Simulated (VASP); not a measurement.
# Li16Nb16CuO48 (a cell with a defect) in VASP: single point with PBE

Aim: the single point of Li16Nb16CuO48 (a cell with a defect) with PBE.

Program: VASP 6.6.1. These are calculated values, not measurements. Logs are shortened: lines on timing, memory, paths and dates and some standing lists are left out, and cuts for length are marked.

**1. The cell of the first run**

The cell holds a defect, 81 atoms: a = 11.101 Å, b = 11.101 Å, c = 11.101 Å, α = 55.75°, β = 55.75°, γ = 55.75°.

**2. Single point, PBE**

Input file INCAR:

```
PREC     = Accurate       # precision mode
ENCUT    = 520            # plane-wave cutoff, eV
EDIFF    = 1E-7           # SCF threshold, eV
ISMEAR   = -1             # smearing method
SIGMA    = 0.01           # smearing width, eV
LREAL    = Auto         
LASPH    = True           # aspherical terms in the spheres
NELM     = 60             # most SCF steps
ALGO     = Normal         # electronic algorithm
ISIF     = 2              # what is computed and relaxed
LWAVE    = False          # write WAVECAR
LCHARG   = True           # write CHGCAR
GGA      = PE             # functional
LELF     = True           # ELF
LVHAR    = True         
NBANDS   = 324            # bands
NELECT   = 554.0
```

Input file KPOINTS:

```
Automatic mesh
0
Gamma
  1 1 1
```

Input file POSCAR:

```
Li16Nb16CuO48
1.0
    5.1899002700      2.9963903200      9.3444465000
   -5.1899002700      2.9963903200      9.3444465000
    0.0000000000     -5.9927806400      9.3444465000
Li Nb O Cu
16 16 48 1
Direct
    0.3588145767      0.3606302186      0.3619358943
    0.1091338302      0.1113311750      0.1097873003
    0.3603534385      0.3580289237      0.8607840443
    0.1099508926      0.1106354915      0.6088597473
    0.3617044659      0.8594250127      0.3580871181
    0.1094564997      0.6091273729      0.1111315097
    0.3600808946      0.8594047477      0.8610406895
    0.1094154315      0.6087608649      0.6091870739
    0.8633790731      0.3631455686      0.3624855796
    0.5917366991      0.0888484230      0.0838046146
    0.8613255554      0.3609471541      0.8590596627
    0.6123628781      0.1105374355      0.6081630083
    0.8621705964      0.8588691843      0.3610702726
    0.6103499333      0.6080811036      0.1119340094
    0.8588146841      0.8608494053      0.8594362351
    0.6109340582      0.6088376788      0.6095055776
    0.4978891080      0.5021082642      0.5018622617
    0.2500925100      0.2487676290      0.2500498152
    0.4978923953      0.5038888496      1.0007931184
    0.2486432047      0.2520401871      0.7481658579
    0.5008354740      0.9963920100      0.5063801133
    0.2484644620      0.7478692415      0.2522746544
    0.4961479949      0.9954252190      0.9958526598
    0.2503105764      0.7500097739      0.7499944490
    0.9994188747      0.4991736166      0.4993112904
    0.7576768307      0.2556864524      0.2548222643
    1.0032810345      0.5018288168      0.9972742118
    0.7503156895      0.2502989521      0.7487399082
    1.0024023432      0.9968956864      0.5024878172
    0.7505845715      0.7497519929      0.2492609104
    1.0048137803      1.0007882694      0.9972501792
    0.7527848527      0.7474552705      0.7486920100
    0.1400377361      0.3208236763      0.4454842978
    0.3237398470      0.4435621880      0.1409232944
    0.4463837294      0.1416104355      0.3221526266
    0.1985124937      0.0694188763      0.3922299354
    0.3886288717      0.1915653547      0.0713897920
    0.0730681103      0.3912468640      0.1952490780
    0.1409053111      0.3227756652      0.9446024357
    0.3208305682      0.4452797804      0.6412399958
    0.4454702976      0.1393671131      0.8174355864
    0.1947751155      0.0714498170      0.8908315074
    0.3887505373      0.1970618828      0.5707772185
    0.0697586342      0.3916378444      0.6954584512
    0.1416014378      0.8200071521      0.4454752861
    0.3177315423      0.9448489879      0.1393655348
    0.4451124847      0.6403387795      0.3227783190
    0.1957967825      0.5689983662      0.3918549537
    0.3914450751      0.6934898001      0.0719724922
    0.0712287391      0.8877403828      0.1970812658
    0.1408696127      0.8215614981      0.9456338559
    0.3216827510      0.9445243919      0.6420885491
    0.4457183157      0.6401185830      0.8219787221
    0.1963588723      0.5711747452      0.8911469688
    0.3912186173      0.6959695600      0.5714636220
    0.0715939670      0.8909187668      0.6959513603
    0.6434430746      0.3221548199      0.4497828881
    0.8227161625      0.4501355927      0.1427043187
    0.9508623790      0.1425356710      0.3219118884
    0.6985491193      0.0750610306      0.3934942902
    0.8957651308      0.1975590359      0.0744447322
    0.5760086568      0.3936379077      0.1975232619
    0.6420622604      0.3174573716      0.9507877361
    0.8205614058      0.4454809806      0.6412007017
    0.9446674357      0.1406778053      0.8229345057
    0.6929479541      0.0715922763      0.8859498227
    0.8919265796      0.1955896922      0.5720546830
    0.5704485663      0.3924229874      0.6977760833
    0.6406648391      0.8234556348      0.4442212347
    0.8186664433      0.9507892134      0.1414509979
    0.9453527678      0.6413014532      0.3207017684
    0.6955074958      0.5731920433      0.3909205357
    0.8927149967      0.6982946904      0.0698023256
    0.5724031441      0.8883664410      0.1909897781
    0.6398084472      0.8169280357      0.9453176141
    0.8231315217      0.9447205634      0.6402057918
    0.9456586859      0.6413143020      0.8205070057
    0.6977185317      0.5701771599      0.8879656535
    0.8920331460      0.6956023965      0.5694761708
    0.5718031158      0.8906988391      0.6947936110
    0.6582478980      0.1635813598      0.1706650542
```

Potentials or basis: VASP PAW PBE potentials, release 64 (Li_sv, Nb_sv, O, Cu).

Launch:

```bash
$ cat potpaw_PBE.64/Li_sv/POTCAR potpaw_PBE.64/Nb_sv/POTCAR potpaw_PBE.64/O/POTCAR potpaw_PBE.64/Cu/POTCAR > POTCAR
$ mpirun -np 1 vasp_gam > vasp.out
```

OUTCAR:

```text
PREC = Accurate
   ENCUT = 520
   EDIFF = 1E-7
   ISMEAR = -1
   LREAL = Auto
   LASPH = True
   NELM = 60
   ISIF = 2
   GGA = PE
   NELECT = 554.0

 ion  position               nearest neighbor table
   1  0.359  0.361  0.362-  48 2.05  43 2.06  62 2.14  35 2.26  34 2.27  33 2.27
   2  0.109  0.111  0.110-  46 2.06  59 2.08  39 2.09  61 2.18  42 2.27
   3  0.360  0.358  0.861-  37 2.07  68 2.08  54 2.09  39 2.25  40 2.27
   4  0.110  0.111  0.609-  33 2.07  52 2.10  65 2.10  67 2.24  36 2.24  56 2.26
   5  0.362  0.859  0.358-  74 2.08  36 2.08  55 2.09  47 2.25  45 2.27
   6  0.109  0.609  0.111-  71 2.07  51 2.09  34 2.10  38 2.24  73 2.24  54 2.26
   7  0.360  0.859  0.861-  49 2.08  42 2.09  80 2.09  52 2.26  51 2.26  53 2.27
   8  0.109  0.609  0.609-  45 2.08  40 2.08  77 2.09  44 2.25  79 2.25  48 2.25
   9  0.863  0.363  0.362-  38 2.06  67 2.07  72 2.07  58 2.28  57 2.28  59 2.28
  10  0.592  0.089  0.084-  66 1.89  37 1.92  74 1.92  81 2.13  23 2.59
  11  0.861  0.361  0.859-  44 2.06  78 2.06  61 2.13  64 2.27  65 2.27  63 2.27
  12  0.612  0.111  0.608-  41 2.06  57 2.08  76 2.08  60 2.19  80 2.28
  13  0.862  0.859  0.361-  79 2.05  50 2.06  60 2.13  71 2.26  69 2.28  70 2.28
  14  0.610  0.608  0.112-  75 2.06  58 2.08  47 2.08  62 2.19  49 2.27
  15  0.859  0.861  0.859-  66 2.07  73 2.08  56 2.09  76 2.25  77 2.26
  16  0.611  0.609  0.610-  64 2.07  53 2.09  69 2.11  68 2.24  72 2.24  55 2.26
  17  0.498  0.502  0.502-  47 1.87  40 1.88  57 1.88  55 2.15  68 2.18  72 2.18
[... 50 lines left out ...]
  68  0.570  0.392  0.698-  28 1.88   3 2.08  17 2.18  16 2.24
  69  0.641  0.823  0.444-  21 1.87  16 2.11  30 2.18  13 2.28
  70  0.819  0.951  0.141-  31 1.93  81 2.08  30 2.20  13 2.28
  71  0.945  0.641  0.321-  25 1.88   6 2.07  30 2.16  13 2.26
  72  0.696  0.573  0.391-  30 1.87   9 2.07  17 2.18  16 2.24
  73  0.893  0.698  0.070-  30 1.87  15 2.08  27 2.18   6 2.24
  74  0.572  0.888  0.191-  30 1.90  10 1.92   5 2.08  23 2.20
  75  0.640  0.817  0.945-  23 1.86  14 2.06  32 2.16
  76  0.823  0.945  0.640-  29 1.87  12 2.08  32 2.18  15 2.25
  77  0.946  0.641  0.821-  27 1.88   8 2.09  32 2.15  15 2.26
  78  0.698  0.570  0.888-  32 1.87  11 2.06  19 2.17
  79  0.892  0.696  0.569-  32 1.87  13 2.05  25 2.17   8 2.25
  80  0.572  0.891  0.695-  32 1.90   7 2.09  21 2.10  12 2.28
  81  0.658  0.164  0.171-  35 2.04  70 2.08  63 2.09  10 2.13  60 2.30  62 2.32  26 2.58

  LATTYP: Found a trigonal (rhomboedric) cell.
 ALAT       =    11.1009954578
 COS(alpha) =     0.5628563531

  Lattice vectors:

 A1 = (   5.1899002700,   2.9963903200,   9.3444465000)
 A2 = (  -5.1899002700,   2.9963903200,   9.3444465000)
 A3 = (   0.0000000000,  -5.9927806400,   9.3444465000)

Analysis of symmetry for initial positions (statically):
=====================================================================
 Subroutine PRICEL returns:
 Original cell was already a primitive cell.

 Routine SETGRP: Setting up the symmetry group for a
 trigonal (rhombohedral) supercell.

 Subroutine GETGRP returns: Found  1 space group operations
 (whereof  1 operations were pure point group operations)
 out of a pool of 12 trial point group operations.

The static configuration has the point symmetry C_1 .

Analysis of symmetry for dynamics (positions and initial velocities):
=====================================================================
 Subroutine PRICEL returns:
 Original cell was already a primitive cell.

 Routine SETGRP: Setting up the symmetry group for a
 trigonal (rhombohedral) supercell.

 Subroutine GETGRP returns: Found  1 space group operations
[... 216 lines left out ...]
 Following reciprocal coordinates:
            Coordinates               Weight
  0.000000  0.000000  0.000000      1.000000
   k-points           NKPTS =      1   k-points in BZ     NKDIM =      1   number of bands    NBANDS=    324
   number of dos      NEDOS =    301   number of ions     NIONS =     81
   total plane-waves  NPLWV = 592704
   dimension x,y,z NGX =    84 NGY =   84 NGZ =   84
   dimension x,y,z NGXF=   168 NGYF=  168 NGZF=  168
   ions per type =              16  16  48   1
   NGX,Y,Z   is equivalent  to a cutoff of  12.58, 12.58, 12.58 a.u.
   NGXF,Y,Z  is equivalent  to a cutoff of  25.16, 25.16, 25.16 a.u.
 SYSTEM =  unknown system
   PREC   = accura    normal or accurate (medium, high low for compatibility)
   ISTART =      0    job   : 0-new  1-cont  2-samecut
   ICHARG =      2    charge: 1-file 2-atom 10-const
   ISPIN  =      1    spin polarized calculation?
   LNONCOLLINEAR =      F non collinear calculations
   LSORBIT =      F    spin-orbit coupling
   LASPH  =      T    aspherical Exc in radial PAW
   ENCUT  =  520.0 eV  38.22 Ry    6.18 a.u.  20.64 20.64 20.64*2*pi/ulx,y,z
   NELM   =     60;   NELMIN=  2; NELMDL= -5     # of ELM steps
   EDIFF  = 0.1E-06   stopping-criterion for ELM
   LREAL  =      T    real-space projection
   EDIFFG = 0.1E-05   stopping-criterion for IOM
   NSW    =      0    number of steps for IOM
   IBRION =     -1    ionic relax: 0-MD 1-quasi-New 2-CG
   NFREE  =      0    steps in history (QN), initial steepest desc. (CG)
   ISIF   =      2    stress and relaxation
   ISYM   =      2    0-nonsym 1-usesym 2-fastsym
   POTIM  = 0.5000    time-step for ionic-motion
   TEBEG  =    0.0;   TEEND  =   0.0 temperature during run
   PSTRESS=    0.0 pullay stress
   NELECT =     554.0000    total number of electrons
   NUPDOWN=      -1.0000    fix difference up-down
   EMIN   =  10.00;   EMAX   =-10.00  energy-range for DOS
   EFERMI =   0.00;   METHOD = LEGACY
   ISMEAR =    -1;   SIGMA  =   0.01  broadening in eV -4-tet -1-fermi 0-gaus
   EFERMI_NEDOS =   21; number of points for ismear=-14 and -15
   IALGO  =     38    algorithm
   IMIX   =      4    mixing-type and parameters
     AMIX     =   0.40;   BMIX     =  1.00
     AMIX_MAG =   1.60;   BMIX_MAG =  1.00
  volume/ion in A,a.u.               =      10.76        72.64
  Fermi-wavevector in a.u.,A,eV,Ry     =   1.407421  2.659640 26.950879  1.980834
  Thomas-Fermi vector in A             =   2.529682
   LORBIT       =      0    0 simple, 1 ext, 2 COOP (PROOUT), +10 PAW based schemes
   GGA     = PE    functional components
   LHFCALC =     F    Hartree Fock is set to
   AEXX    =    0.0000 exact exchange contribution
   IVDW    =     0    specifies the selected vdW correction
   LEPSILON=     F    determine dielectric tensor
   LRPA    =     F    only Hartree local field effects (RPA)
 non-spin polarized calculation
  energy-cutoff  :      520.00
  volume of cell :      871.89
 maximum number of plane-waves:     11751
 NGX is ok and might be reduce to    84
   NGX = 41   NGY = 41   NGZ = 41

 number of electron     554.0000037 magnetization

 Free energy of the ion-electron system (eV)
  ---------------------------------------------------
  ext. energy  EPLUGINS =         0.00000000
  ---------------------------------------------------
  free energy    TOTEN  =      -647.19527420 eV

  energy without entropy =     -647.19527420  energy(sigma->0) =     -647.19527420

 E-fermi :   5.6733     XC(G=0): -10.7485

 val. band max:        5.3631914159   @ k =   0.0000   0.0000   0.0000
 cond. band min:       7.1080899229   @ k =   0.0000   0.0000   0.0000
 fundamental gap:      1.7448985069
 Fermi energy:         5.6733363756

 k-point     1 :       0.0000    0.0000    0.0000
  band No.  band energies     occupation
      1     -50.7893      2.00000
      2     -50.7853      2.00000
      3     -50.7787      2.00000
      4     -50.7757      2.00000
      5     -50.7523      2.00000
      6     -50.7439      2.00000
[... 281 lines left out ...]
    288       7.3035      0.00000
    289       7.5122      0.00000
 [bands above 289 left out]

------------------------ aborting loop because EDIFF is reached ----------------------------------------

  FORCE on cell =-STRESS in cart. coord.  units (eV):
  Direction    XX          YY          ZZ          XY          YZ          ZX
  --------------------------------------------------------------------------------------
  -------------------------------------------------------------------------------------
  Total       -7.5577863     -6.9700520      1.0267918      0.3318444      0.0489325      0.0455527
  in kB      -13.8881039    -12.8080899      1.8868212      0.6097936      0.0899178      0.0837071
  external PRESSURE =      -8.2697909 kB  Pullay stress =       0.0000000 kB

 VOLUME and BASIS-vectors are now :
 -----------------------------------------------------------------------------
  energy-cutoff  :      520.00
  volume of cell :      871.89
      direct lattice vectors                 reciprocal lattice vectors
     5.189900270  2.996390320  9.344446500     0.096340965  0.055622482  0.035671811
    -5.189900270  2.996390320  9.344446500    -0.096340965  0.055622482  0.035671811
     0.000000000 -5.992780640  9.344446500     0.000000000 -0.111244964  0.035671811

 POSITION                                       TOTAL-FORCE (eV/Angst)
 -----------------------------------------------------------------------------------
     -0.00942     -0.01326     10.10490        -0.003100     -0.005618     -0.002472
     -0.01140      0.00267      3.08603         0.001855      0.000616     -0.004597
      0.01206     -3.00594     14.75644         0.001121      0.000809     -0.000695
     -0.00355     -2.98780      7.75071        -0.001970     -0.001772     -0.002182
     -2.58312      1.51304     14.75690         0.000475      0.000814      0.000400
     -2.59324      1.48717      7.75323        -0.002114     -0.000550     -0.002361
[... 73 lines left out ...]
     -1.65504      0.21848     20.15873         0.003758      0.014305     -0.012348
      2.56727      1.43976      9.27431         0.009578      0.009654      0.014050
 -----------------------------------------------------------------------------------
    total drift:                               -0.004193     -0.000622      0.032327

  FREE ENERGIE OF THE ION-ELECTRON SYSTEM (eV)
  ---------------------------------------------------
  free  energy   TOTEN  =      -647.1952742013 eV

  energy  without entropy=     -647.1952742013  energy(sigma->0) =     -647.19527420
```

Run time: 21 min. Hardware: 1 thread of Intel Xeon Platinum 8375C at 2.90GHz (Ice Lake), shared host; peak memory 1.1 GiB.

What came out:

```
Free energy   : -647.1953 eV
Largest force : 0.043 eV/Å
```

Forces on the atoms (eV/Å):
```
Li  -0.003 -0.006 -0.002
Li   0.002  0.001 -0.005
Li   0.001  0.001 -0.001
Li  -0.002 -0.002 -0.002
Li   0.000  0.001  0.000
Li  -0.002 -0.001 -0.002
Li  -0.002  0.000 -0.001
Li   0.001  0.002 -0.005
Li   0.000 -0.001  0.000
Li   0.002  0.003  0.028
Li   0.001  0.001 -0.005
Li  -0.001 -0.003 -0.004
Li   0.003  0.001 -0.006
Li  -0.001 -0.002 -0.002
Li  -0.002 -0.002 -0.002
Li   0.002 -0.001 -0.005
Nb   0.002  0.002  0.036
Nb  -0.009 -0.003  0.037
Nb   0.002  0.004  0.034
Nb  -0.007 -0.003  0.035
Nb  -0.012 -0.001  0.039
Nb   0.007 -0.005  0.035
Nb  -0.001  0.002  0.034
Nb   0.003 -0.003  0.035
Nb  -0.001  0.003  0.035
Nb  -0.004 -0.003  0.029
Nb  -0.001 -0.005  0.037
Nb  -0.001  0.000  0.035
Nb  -0.003  0.007  0.042
Nb   0.007  0.005  0.034
Nb   0.011  0.001  0.035
Nb  -0.001  0.008  0.036
O    0.008  0.015 -0.016
O    0.010 -0.003 -0.007
O   -0.015 -0.024 -0.020
O   -0.003 -0.011 -0.016
O   -0.005 -0.004 -0.018
O    0.004  0.010 -0.007
O   -0.001  0.009 -0.010
O    0.008 -0.005 -0.007
O   -0.008 -0.002 -0.015
O   -0.011 -0.005 -0.012
O    0.016 -0.002 -0.015
O    0.003  0.006 -0.007
O    0.001  0.008 -0.008
O    0.006 -0.008 -0.014
O   -0.009 -0.004 -0.011
O   -0.008  0.001 -0.009
O    0.010 -0.005 -0.013
O   -0.004  0.009 -0.009
O    0.001  0.014 -0.012
O    0.010 -0.003 -0.012
O   -0.009 -0.006 -0.011
O   -0.010 -0.001 -0.009
O    0.004 -0.007 -0.009
O    0.004  0.011 -0.011
O    0.001  0.016 -0.016
O    0.016 -0.007 -0.017
O   -0.010 -0.010 -0.014
O   -0.004 -0.004 -0.002
O    0.000 -0.006 -0.004
O    0.001  0.002 -0.003
O   -0.009  0.023 -0.018
O    0.006 -0.013 -0.015
O   -0.010 -0.009 -0.011
O   -0.001  0.008 -0.018
O    0.014 -0.006 -0.014
O   -0.009  0.010 -0.013
O   -0.005  0.008 -0.009
O    0.020 -0.005 -0.019
O   -0.017 -0.001 -0.017
O   -0.008 -0.006 -0.009
O    0.010 -0.005 -0.012
O    0.008 -0.001 -0.015
O    0.002  0.008 -0.016
O    0.008 -0.006 -0.012
O   -0.011  0.001 -0.013
O   -0.009 -0.008 -0.011
O    0.002 -0.008 -0.005
O    0.004  0.014 -0.012
Cu   0.010  0.010  0.014
```

Levels at points of the mesh, in eV from the Fermi level:
```
           k point  band 275  band 276  band 277  band 278  band 279  band 280
(0.00, 0.00, 0.00)     -1.10     -0.35     -0.31      1.43      1.45      1.47
```

Caveat: the k points lie up to 0.73 Å⁻¹ apart; the cell carries a net charge on a neutralising background, which shifts energy and pressure; the cell is charged against a uniform background, so pressure and absolute levels hang on convention; the cutoff is under 1.25 times the usual one of these potentials, so pressure, stress and relaxed cells hold a basis-set (Pulay) error.
